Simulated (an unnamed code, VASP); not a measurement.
## Y4C3: VASP beside the unnamed code

The input INCAR:

```
PREC = Accurate
ENCUT = 600
EDIFF = 1E-7
ISMEAR = 0
SIGMA = 0.1
LREAL = False
LASPH = True
NELM = 80
ALGO = Normal
ISIF = 3
LWAVE = False
LCHARG = False
GGA = PE
IBRION = 2
NSW = 90
EDIFFG = -0.04
```

The input KPOINTS:

```
regular mesh
0
Gamma
  4 4 4
```

Contents of POSCAR:

```
Y4C3
1.0
    4.7626152200      0.0000000000      0.0000000000
    0.0000000000      4.7626152200      0.0000000000
    0.0000000000      0.0000000000      4.7626152200
Y C
4 3
Direct
    0.5000000000      0.5000000000      0.5000000000
    0.5000000000      0.0000000000      0.0000000000
    0.0000000000      0.5000000000      0.0000000000
    0.0000000000      0.0000000000      0.5000000000
    0.5000000000      0.5000000000      0.0000000000
    0.0000000000      0.5000000000      0.5000000000
    0.5000000000      0.0000000000      0.5000000000
```

Input for the unnamed code:

```yaml
crystal:
  lattice:
    - [4.76261522, 0.0, 0.0]
    - [0.0, 4.76261522, 0.0]
    - [0.0, 0.0, 4.76261522]
  atoms:
    - { symbol: "Y", position: [0.5, 0.5, 0.5] }
    - { symbol: "Y", position: [0.5, 0.0, 0.0] }
    - { symbol: "Y", position: [0.0, 0.5, 0.0] }
    - { symbol: "Y", position: [0.0, 0.0, 0.5] }
    - { symbol: C, position: [0.5, 0.5, 0.0] }
    - { symbol: C, position: [0.0, 0.5, 0.5] }
    - { symbol: C, position: [0.5, 0.0, 0.5] }
basis:
  ecutwfc: 420
kpoints:
  mp_grid: { grid: [4, 4, 4] }
hamiltonian:
  xc: pbe
scf:
  occupations: { method: gaussian, width: 0.1 }
  lower_state_search: "off"
output:
  forces: true
  stress: true
  eigenvalues: true
relax:
  adjacent_minimum: "off"
  f_tol: 0.04
  max_steps: 70
  cell: { stress_tol: 0.4 }
```

Change from the starting cell: species swapped into the W3N4 type (Pm-3m, No. 221).

Alike in both runs: task relaxation of cell and atoms; functional PBE; k mesh 4 × 4 × 4; occupations gaussian, width 0.1 eV; no spin polarisation.

|  | VASP | unnamed code |
| --- | --- | --- |
| version | VASP 6.6.1 | unnamed code |
| potentials or method | VASP PAW PBE potentials, release 64 (Y_sv, C), cutoff 600 eV | scalar-relativistic, plane waves, PAW |
| valence electrons in the cell | 56 | 56 |

```csv
,VASP,unnamed code,unnamed code less VASP
"gap on the k mesh at the Fermi level, each at its own relaxed structure (eV)",none,none,-
relaxed volume (Å³/atom),18.61,18.55,-0.062
relaxed length of the cell vector where the two differ most in proportion (Å),5.070,5.064,-0.0056
```

A gap of «none» marks a metal or a gap that the smearing closes.

Noted on VASP's run: the volume moved by over 15 %.

Cost of the runs:

- unnamed code: 11 s of wall time on 1 thread of an Intel Xeon Platinum 8375C (Ice Lake), started by `dft run input.yaml --threads 1 --pin off --max-ram 2048MiB --backend cpu --events-out ev --progress --plain --runs-dir out`.

Each time is that of a single run on a shared host, so it is rough. The unnamed code's time covers its whole relaxation, of 5 steps. The unnamed code was a development build.
